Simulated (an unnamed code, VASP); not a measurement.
**One calculation of Sr, two programs**

File INCAR:

```
SYSTEM = Sr
  ALGO = Normal
  EDIFF = 1E-6
  EDIFFG = -0.005
  ENCUT = 600
  GGA = PE
  IBRION = 2
  ISIF = 3
  ISMEAR = -1
  LASPH = .TRUE.
  LCHARG = .FALSE.
  LREAL = .FALSE.
  LWAVE = .FALSE.
  NELM = 100
  NSW = 60
  PREC = Accurate
  SIGMA = 0.05
```

The input KPOINTS:

```
k-points
0
G
  12 12 12
  0 0 0
```

POSCAR

```
Sr
1.0
   -2.3962905660      2.3962905660      2.3962905660
    2.3962905660     -2.3962905660      2.3962905660
    2.3962905660      2.3962905660     -2.3962905660
Sr
1
Direct
    0.0000000000      0.0000000000      0.0000000000
```

Input for the unnamed code:

```yaml
crystal:
  lattice:
    - [-2.396290566, 2.396290566, 2.396290566]
    - [2.396290566, -2.396290566, 2.396290566]
    - [2.396290566, 2.396290566, -2.396290566]
  atoms:
    - { symbol: Sr, position: [0.0, 0.0, 0.0] }
kpoints:
  mp_grid: { grid: [12, 12, 12] }
scf:
  occupations: { method: fermi_dirac, width: 0.05 }
hamiltonian:
  xc: pbe
  pseudopotentials: { kind: paw }
output:
  forces: true
  stress: true
relax:
  f_tol: 0.005
  max_steps: 40
  cell: {}
```

Alike in both runs: task relaxation of cell and atoms; functional PBE; k mesh 12 × 12 × 12; occupations fermi-dirac, width 0.05 eV; no spin polarisation.

```csv
,VASP,unnamed code
version,VASP 6.6.1,unnamed code
potentials or method,"VASP PAW PBE potentials, release 64 (Sr_sv)","PAW with the unnamed code's default frozen-core files, scalar-relativistic"
plane-wave cutoff (eV),600,420
valence electrons in the cell,10,10
```

```tsv
	VASP	unnamed code	unnamed code less VASP
relaxed volume (Å³/atom)	53.94	53.86	-0.085
relaxed length of the cell vector where the two differ most in proportion (Å)	4.123	4.121	-0.0022
```

How long it took:

|  | unnamed code | VASP |
| --- | --- | --- |
| wall time | 11 s | not given |
| run on | 1 thread | 1 core |
| processor | Arm Neoverse N1 | Intel Xeon 8259CL |
| launch command | `dft run input.yaml --threads 1 --pin off --max-ram 3072MiB --backend cpu --events-out ev --progress --plain --runs-dir out` | `mpirun -np 1 vasp_std > vasp.out` |

Each time is that of a single run on a host shared with other jobs, which can slow it. The unnamed code's time covers its whole relaxation, of 4 steps. The unnamed code was a development build. These times show the scale of the cost.
